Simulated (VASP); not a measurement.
SiO2, 9 atoms in the cell. It takes space group P3_121 (No. 152, trigonal). Conventional cell: a = 5.020 Å, b = 5.020 Å, c = 5.509 Å, α = 90.00°, β = 90.00°, γ = 120.00°. Si (site symmetry 2) has 4 O at 1.63 Å within 2.2 Å. O (site symmetry 1) has 2 Si at 1.63 Å within 2.2 Å. 

| Quantity | Value |
| --- | --- |
| Program | VASP 6.6.1 |
| Task | single point |
| Functional | PBE |
| Potentials or basis | VASP PAW PBE potentials, release 64 (Si, O) |
| Cutoff | 520 eV |
| k mesh | 6 × 6 × 4 |
| Occupations | gaussian, width 0.02 eV |
| Spin | no spin polarisation |
| Dipole correction | no |
| Further INCAR settings | ALGO = Normal; EDIFF = 1e-06; NBANDS = 34 |

Potentials or basis: VASP PAW PBE potentials, release 64 (Si, O).

Run with:

```bash
$ cat potpaw_PBE.64/Si/POTCAR potpaw_PBE.64/O/POTCAR > POTCAR
$ mpirun -np 1 vasp_std > vasp.out
```

Hardware: 1 thread of AMD EPYC 7R43 64-Core Processor (Zen 3), on a shared host.

Estimate the wall time of this run.

Wall time 2 min on 1 thread of AMD EPYC 7R43 64-Core Processor (Zen 3), with other jobs on the host, peak memory 0.22 GiB. Counts: scf iterations 14, k points 24.
